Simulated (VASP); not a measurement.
# Si in VASP: single point with PBE

Aim: the single point of Si with PBE.

Everything below comes from runs of VASP 6.6.1. Logs are shortened: lines on timing, memory, paths and dates and some standing lists are left out, and cuts for length are marked.

**1. The cell of the first run**

The cell holds a slab with vacuum, 6 atoms: a = 3.868 Å, b = 5.470 Å, c = 20.724 Å, α = 90.00°, β = 90.00°, γ = 90.00°.

**2. Single point, PBE**

INCAR reads:

```
  PREC = Accurate
  ENCUT = 400
  EDIFF = 1E-6
  ISMEAR = 0
  SIGMA = 0.05
  LREAL = F
  LASPH = T
  NELM = 120
  ALGO = Normal
  ISIF = 2
  LWAVE = F
  LCHARG = F
  LDIPOL = T
  IDIPOL = 3
  DIPOL = 0.5 0.5 0.283
  GGA = PE
  NBANDS = 21
  GGA_COMPAT = F
  NELMDL = -8
```

KPOINTS reads:

```
Automatic mesh
0
Gamma
  7 5 1
```

POSCAR reads:

```
Si
1.0
    3.8675355481      0.0000000000      0.0000000000
    0.0000000000      5.4695212251      0.0000000000
    0.0000000000      0.0000000000     20.7238421839
Si
6
Direct
    0.5000000000      0.0000000000      0.1930144017
    0.0000000000      0.2500000000      0.1930144017
    0.0000000000      0.5024402177      0.2841169889
    0.5000000000      0.7475597823      0.2841169889
    0.5000000000      0.0098635002      0.3727031945
    0.0000000000      0.2401364998      0.3727031945
```

Potentials or basis: VASP PAW PBE potentials, release 64 (Si).

Started as:

```console
cat potpaw_PBE.64/Si/POTCAR > POTCAR
mpirun -np 1 vasp_std > vasp.out
```

OUTCAR:

```text
PREC = Accurate
   ENCUT = 400
   EDIFF = 1E-6
   ISMEAR = 0
   LREAL = F
   LASPH = T
   NELM = 120
   ISIF = 2
   GGA = PE
   NELMDL = -8

 ion  position               nearest neighbor table
   1  0.500  0.000  0.193-   4 2.34   2 2.37   2 2.37
   2  0.000  0.250  0.193-   3 2.34   1 2.37   1 2.37
   3  0.000  0.502  0.284-   6 2.33   2 2.34   4 2.35   4 2.35
   4  0.500  0.748  0.284-   5 2.33   1 2.34   3 2.35   3 2.35
   5  0.500  0.010  0.373-   6 2.31   6 2.31   4 2.33
   6  0.000  0.240  0.373-   5 2.31   5 2.31   3 2.33

  LATTYP: Found a simple orthorhombic cell.
 ALAT       =     3.8675355481
 B/A-ratio  =     1.4142135624
 C/A-ratio  =     5.3584102657

  Lattice vectors:

 A1 = (   3.8675355481,   0.0000000000,   0.0000000000)
 A2 = (   0.0000000000,   5.4695212251,   0.0000000000)
 A3 = (   0.0000000000,   0.0000000000,  20.7238421839)

Analysis of symmetry for initial positions (statically):
=====================================================================
 Subroutine PRICEL returns:
 Original cell was already a primitive cell.

 Routine SETGRP: Setting up the symmetry group for a
 simple orthorhombic supercell.

 Subroutine GETGRP returns: Found  4 space group operations
 (whereof  2 operations were pure point group operations)
 out of a pool of  8 trial point group operations.

The static configuration has the point symmetry C_1h.
 The point group associated with its full space group is C_2v.

Analysis of symmetry for dynamics (positions and initial velocities):
=====================================================================
 Subroutine PRICEL returns:
 Original cell was already a primitive cell.

 Routine SETGRP: Setting up the symmetry group for a
 simple orthorhombic supercell.

 Subroutine GETGRP returns: Found  4 space group operations
 (whereof  2 operations were pure point group operations)
 out of a pool of  8 trial point group operations.

The dynamic configuration has the point symmetry C_1h.
 The point group associated with its full space group is C_2v.

 Subroutine INISYM returns: Found  4 space group operations
 (whereof  2 operations are pure point group operations),
 and found     1 'primitive' translations

----------------------------------------------------------------------------------------

                                     Primitive cell

  volume of cell :     438.3832

  direct lattice vectors                    reciprocal lattice vectors
     3.867535548  0.000000000  0.000000000     0.258562588  0.000000000  0.000000000
     0.000000000  5.469521225  0.000000000     0.000000000  0.182831359  0.000000000
     0.000000000  0.000000000 20.723842184     0.000000000  0.000000000  0.048253600

  length of vectors
     3.867535548  5.469521225 20.723842184     0.258562588  0.182831359  0.048253600

  position of ions in fractional coordinates (direct lattice)
     0.500000000  0.000000000  0.193014402
     0.000000000  0.250000000  0.193014402
     0.000000000  0.502440218  0.284116989
     0.500000000  0.747559782  0.284116989
     0.500000000  0.009863500  0.372703194
     0.000000000  0.240136500  0.372703194

  ion indices of the primitive-cell ions
   primitive index   ion index
                 1           1
                 2           2
                 3           3
                 4           4
                 5           5
                 6           6

----------------------------------------------------------------------------------------

 KPOINTS: Automatic mesh

Automatic generation of k-mesh.
 Grid dimensions read from file:
 generate k-points for:    7    5    1

 Generating k-lattice:

  Cartesian coordinates                     Fractional coordinates (reciprocal lattice)
     0.036937513  0.000000000  0.000000000     0.142857143  0.000000000  0.000000000
     0.000000000  0.036566272  0.000000000     0.000000000  0.200000000  0.000000000
     0.000000000  0.000000000  0.048253600     0.000000000  0.000000000  1.000000000

  Length of vectors
     0.036937513  0.036566272  0.048253600

  Shift w.r.t. Gamma in fractional coordinates (k-lattice)
     0.000000000  0.000000000  0.000000000

 Subroutine IBZKPT returns following result:
 ===========================================

 Found     12 irreducible k-points:

 Following reciprocal coordinates:
            Coordinates               Weight
  0.000000  0.000000  0.000000      1.000000
  0.142857  0.000000  0.000000      2.000000
  0.285714  0.000000  0.000000      2.000000
  0.428571  0.000000  0.000000      2.000000
  0.000000  0.200000  0.000000      2.000000
  0.142857  0.200000  0.000000      4.000000
  0.285714  0.200000  0.000000      4.000000
  0.428571  0.200000  0.000000      4.000000
  0.000000  0.400000  0.000000      2.000000
  0.142857  0.400000  0.000000      4.000000
  0.285714  0.400000  0.000000      4.000000
  0.428571  0.400000  0.000000      4.000000
   k-points           NKPTS =     12   k-points in BZ     NKDIM =     12   number of bands    NBANDS=     21
   number of dos      NEDOS =    301   number of ions     NIONS =      6
   total plane-waves  NPLWV = 141120
   dimension x,y,z NGX =    28 NGY =   36 NGZ =  140
   dimension x,y,z NGXF=    56 NGYF=   72 NGZF=  280
   ions per type =               6
   NGX,Y,Z   is equivalent  to a cutoff of  12.04, 10.94, 11.23 a.u.
   NGXF,Y,Z  is equivalent  to a cutoff of  24.07, 21.88, 22.46 a.u.
 SYSTEM =  unknown system
   PREC   = accura    normal or accurate (medium, high low for compatibility)
   ISTART =      0    job   : 0-new  1-cont  2-samecut
   ICHARG =      2    charge: 1-file 2-atom 10-const
   ISPIN  =      1    spin polarized calculation?
   LNONCOLLINEAR =      F non collinear calculations
   LSORBIT =      F    spin-orbit coupling
   LASPH  =      T    aspherical Exc in radial PAW
   ENCUT  =  400.0 eV  29.40 Ry    5.42 a.u.   6.31  8.92 33.80*2*pi/ulx,y,z
   NELM   =    120;   NELMIN=  2; NELMDL= -8     # of ELM steps
   EDIFF  = 0.1E-05   stopping-criterion for ELM
   LREAL  =      F    real-space projection
   EDIFFG = 0.1E-04   stopping-criterion for IOM
   NSW    =      0    number of steps for IOM
   IBRION =     -1    ionic relax: 0-MD 1-quasi-New 2-CG
   NFREE  =      0    steps in history (QN), initial steepest desc. (CG)
   ISIF   =      2    stress and relaxation
   ISYM   =      2    0-nonsym 1-usesym 2-fastsym
   POTIM  = 0.5000    time-step for ionic-motion
   TEBEG  =    0.0;   TEEND  =   0.0 temperature during run
   PSTRESS=    0.0 pullay stress
   NELECT =      24.0000    total number of electrons
   NUPDOWN=      -1.0000    fix difference up-down
   EMIN   =  10.00;   EMAX   =-10.00  energy-range for DOS
   EFERMI =   0.00;   METHOD = LEGACY
   ISMEAR =     0;   SIGMA  =   0.05  broadening in eV -4-tet -1-fermi 0-gaus
   EFERMI_NEDOS =   21; number of points for ismear=-14 and -15
   IALGO  =     38    algorithm
   IMIX   =      4    mixing-type and parameters
     AMIX     =   0.40;   BMIX     =  1.00
     AMIX_MAG =   1.60;   BMIX_MAG =  1.00
  volume/ion in A,a.u.               =      73.06       493.06
  Fermi-wavevector in a.u.,A,eV,Ry     =   0.621623  1.174698  5.257502  0.386416
  Thomas-Fermi vector in A             =   1.681193
   LORBIT       =      0    0 simple, 1 ext, 2 COOP (PROOUT), +10 PAW based schemes
   GGA     = PE    functional components
   LHFCALC =     F    Hartree Fock is set to
   AEXX    =    0.0000 exact exchange contribution
   IVDW    =     0    specifies the selected vdW correction
   LEPSILON=     F    determine dielectric tensor
   LRPA    =     F    only Hartree local field effects (RPA)
 non-spin polarized calculation
 Gauss-broadening in eV      SIGMA  =   0.05
  energy-cutoff  :      400.00
  volume of cell :      438.38
 maximum number of plane-waves:      8016
 NGX is ok and might be reduce to    28

 dipolmoment           0.000000      0.000000      0.001921 electrons x Angstroem

 number of electron      23.9999998 magnetization

 dipolmoment           0.000000      0.000000     -0.004861 electrons x Angstroem

 Free energy of the ion-electron system (eV)
  ---------------------------------------------------
  ext. energy  EPLUGINS =         0.00000000
  ---------------------------------------------------
  free energy    TOTEN  =       -28.40852193 eV

  energy without entropy =      -28.40222591  energy(sigma->0) =      -28.40537392

 E-fermi :  -1.9174     XC(G=0):  -3.3991

 val. band max:       -1.9382792397   @ k =   0.2857   0.2000   0.0000
 cond. band min:      -1.8998956094   @ k =   0.2857   0.4000   0.0000
 fundamental gap:      0.0383836303
 Fermi energy:        -1.9173539915

 k-point     1 :       0.0000    0.0000    0.0000
  band No.  band energies     occupation
      1     -13.1841      2.00000
      2     -11.4061      2.00000
      3      -9.9603      2.00000
      4      -8.9485      2.00000
      5      -6.4303      2.00000
      6      -5.1436      2.00000
[... 13 lines left out ...]
     20       2.4379      0.00000
     21       2.6193      0.00000

 k-point     2 :       0.1429    0.0000    0.0000
  band No.  band energies     occupation
      1     -13.0079      2.00000
      2     -11.2235      2.00000
      3      -9.7709      2.00000
      4      -9.0601      2.00000
      5      -6.5942      2.00000
      6      -5.1225      2.00000
[... 13 lines left out ...]
     20       2.2849      0.00000
     21       2.7296      0.00000

 k-point     3 :       0.2857    0.0000    0.0000
  band No.  band energies     occupation
      1     -12.4878      2.00000
      2     -10.6812      2.00000
      3      -9.6034      2.00000
      4      -9.2051      2.00000
      5      -7.3941      2.00000
      6      -5.7962      2.00000
[... 13 lines left out ...]
     20       3.2846      0.00000
     21       3.3058      0.00000

 k-point     4 :       0.4286    0.0000    0.0000
  band No.  band energies     occupation
      1     -11.6576      2.00000
      2     -10.6100      2.00000
      3      -9.8010      2.00000
      4      -8.6417      2.00000
      5      -8.2722      2.00000
      6      -6.9929      2.00000
[... 13 lines left out ...]
     20       3.1710      0.00000
     21       3.1789      0.00000

 k-point     5 :       0.0000    0.2000    0.0000
  band No.  band energies     occupation
      1     -13.0222      2.00000
      2     -11.3592      2.00000
      3     -10.7582      2.00000
      4      -8.1237      2.00000
      5      -7.0131      2.00000
      6      -5.0192      2.00000
[... 13 lines left out ...]
     20       2.6888      0.00000
     21       2.7648      0.00000

 k-point     6 :       0.1429    0.2000    0.0000
  band No.  band energies     occupation
      1     -12.8478      2.00000
      2     -11.1774      2.00000
      3     -10.6147      2.00000
      4      -8.2002      2.00000
      5      -7.0386      2.00000
      6      -5.3036      2.00000
[... 13 lines left out ...]
     20       2.2219      0.00000
     21       2.9112      0.00000

 k-point     7 :       0.2857    0.2000    0.0000
  band No.  band energies     occupation
      1     -12.3360      2.00000
      2     -10.6413      2.00000
      3     -10.3122      2.00000
      4      -8.5769      2.00000
      5      -7.5018      2.00000
      6      -6.0674      2.00000
[... 13 lines left out ...]
     20       3.2130      0.00000
     21       3.3052      0.00000

 k-point     8 :       0.4286    0.2000    0.0000
  band No.  band energies     occupation
      1     -11.5343      2.00000
      2     -10.6280      2.00000
      3      -9.7555      2.00000
      4      -8.6307      2.00000
      5      -8.4740      2.00000
      6      -7.4336      2.00000
[... 13 lines left out ...]
     20       3.2285      0.00000
     21       3.4857      0.00000

 k-point     9 :       0.0000    0.4000    0.0000
  band No.  band energies     occupation
      1     -12.5441      2.00000
      2     -11.7814      2.00000
      3     -11.2347      2.00000
      4      -7.5900      2.00000
      5      -7.1827      2.00000
      6      -5.2991      2.00000
[... 13 lines left out ...]
     20       2.4001      0.00000
     21       2.4601      0.00000

 k-point    10 :       0.1429    0.4000    0.0000
  band No.  band energies     occupation
      1     -12.3760      2.00000
      2     -11.6240      2.00000
      3     -11.0545      2.00000
      4      -7.5452      2.00000
      5      -7.2389      2.00000
      6      -5.7432      2.00000
[... 13 lines left out ...]
     20       2.4311      0.00000
     21       2.7758      0.00000

 k-point    11 :       0.2857    0.4000    0.0000
  band No.  band energies     occupation
      1     -11.8921      2.00000
      2     -11.1985      2.00000
      3     -10.5225      2.00000
      4      -7.8366      2.00000
      5      -7.6978      2.00000
      6      -6.9219      2.00000
[... 13 lines left out ...]
     20       3.3715      0.00000
     21       3.8027      0.00000

 k-point    12 :       0.4286    0.4000    0.0000
  band No.  band energies     occupation
      1     -11.2030      2.00000
      2     -10.8165      2.00000
      3      -9.6736      2.00000
      4      -8.6490      2.00000
      5      -8.5348      2.00000
      6      -8.1369      2.00000
[... 13 lines left out ...]
     20       2.9556      0.00000
     21       3.1287      0.00000

------------------------ aborting loop because EDIFF is reached ----------------------------------------

 vacuum level on the upper side and lower side of the slab       (xc-potential included)        -0.101        -0.062

  FORCE on cell =-STRESS in cart. coord.  units (eV):
  Direction    XX          YY          ZZ          XY          YZ          ZX
  --------------------------------------------------------------------------------------
  -------------------------------------------------------------------------------------
  Total       -0.2136910      0.3241308     -0.0022867      0.0000000      0.0000000      0.0000000
  in kB       -0.7809853      1.1846142     -0.0083575      0.0000000      0.0000000      0.0000000
  external PRESSURE =       0.1317571 kB  Pullay stress =       0.0000000 kB

 VOLUME and BASIS-vectors are now :
 -----------------------------------------------------------------------------
  energy-cutoff  :      400.00
  volume of cell :      438.38
      direct lattice vectors                 reciprocal lattice vectors
     3.867535548  0.000000000  0.000000000     0.258562588  0.000000000  0.000000000
     0.000000000  5.469521225  0.000000000     0.000000000  0.182831359  0.000000000
     0.000000000  0.000000000 20.723842184     0.000000000  0.000000000  0.048253600

 POSITION                                       TOTAL-FORCE (eV/Angst)
 -----------------------------------------------------------------------------------
      1.93377      0.00000      4.00000         0.000000      0.625929     -0.001113
      0.00000      1.36738      4.00000         0.000000     -0.625929     -0.001113
      0.00000      2.74811      5.88800         0.000000      0.017800     -0.001273
      1.93377      4.08879      5.88800         0.000000     -0.017800     -0.001273
      1.93377      0.05395      7.72384         0.000000      0.006271      0.002386
      0.00000      1.31343      7.72384         0.000000     -0.006271      0.002386
 -----------------------------------------------------------------------------------
    total drift:                               -0.000000      0.000000      0.000013

  FREE ENERGIE OF THE ION-ELECTRON SYSTEM (eV)
  ---------------------------------------------------
  free  energy   TOTEN  =       -28.4085219343 eV

  energy  without entropy=      -28.4022259069  energy(sigma->0) =      -28.40537392

 vacuum level on the upper side and lower side of the slab         2.812         2.852
```

It took 2.2 min on 1 thread of Intel Xeon 8481C, shared host; peak memory 0.37 GiB.

What came out:

```
Free energy            : -28.4085 eV
Largest force          : 0.626 eV/Å
Band gap on the k mesh : zero (bands 12 and 13 overlap by 0.27 eV)
```

Forces on the atoms (eV/Å):
```
Si   0.000  0.626 -0.001
Si   0.000 -0.626 -0.001
Si   0.000  0.018 -0.001
Si   0.000 -0.018 -0.001
Si   0.000  0.006  0.002
Si   0.000 -0.006  0.002
```

The gap in the log of VASP goes by the Fermi energy; the results here count the filled bands.